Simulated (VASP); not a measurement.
A run of VASP 6.6.1 is set up as follows.

Contents of INCAR:

```
SYSTEM = SnGe
PREC = Accurate
ENCUT = 410
EDIFF = 1E-6
ISMEAR = -1
SIGMA = 0.05
LREAL = .False.
LASPH = .True.
NELM = 120
ALGO = Normal
ISIF = 2
LWAVE = .False.
LCHARG = .True.
GGA = PS
LELF = .True.
LVHAR = .True.
NBANDS = 66
GGA_COMPAT = .False.
```

File KPOINTS:

```
regular mesh
0
Gamma
  6 4 3
  0 0 0
```

POSCAR

```
SnGe
1.0
    2.8377960000     -2.8377960000      0.0000000000
    0.0000000000      0.0000000000      5.6755920000
   -6.4315140000     -6.4315140000      0.0000000000
Ge Sn
4 4
Direct
    0.0000000000      0.0000000000      0.0000000000
    0.0000000000      0.2500000000      0.2206160000
    0.5000000000      0.5000000000      0.2206160000
    0.5000000000      0.7500000000      0.0000000000
    0.0000000000      0.2500000000      0.7206160000
    0.0000000000      0.0000000000      0.4412330000
    0.5000000000      0.5000000000      0.7206160000
    0.5000000000      0.7500000000      0.4412330000
```

Potentials or basis: VASP PAW PBE potentials, release 64 (Ge_d, Sn_d).

Run with:

```sh
$ cat potpaw_PBE.64/Ge_d/POTCAR potpaw_PBE.64/Sn_d/POTCAR > POTCAR
$ mpirun -np 1 vasp_std > vasp.out
```

**Question.** What does it give for the pressure?

**Answer.** 10.8 GPa.

**Question.** Predict the largest force.

**Answer.** 4.352 eV/Å.

**Question.** What does it give for the band gap on the k mesh?

**Answer.** Zero (bands 56 and 57 overlap by 0.47 eV).

Forces on the atoms (eV/Å):
```
Ge   0.543  0.543  0.169
Ge   0.931  0.931  1.013
Ge   0.931  0.931 -1.013
Ge   0.543  0.543 -0.169
Sn  -0.395 -0.395 -4.316
Sn  -1.079 -1.079  3.241
Sn  -0.395 -0.395  4.316
Sn  -1.079 -1.079 -3.241
```

Caveat: the cell stands under pressure; semilocal functionals underestimate gaps, and a narrow one can read as zero; the PAW data sets were made with another functional, which shifts forces and pressure a little; spin-orbit coupling is left out, which moves the levels of the heavy elements.

Time and hardware: the PBEsol single point behind this (8 atoms in its input) took 4.7 min of wall time on one MPI rank of virtual AMD Turin. The host was shared with other jobs, which can slow a run.
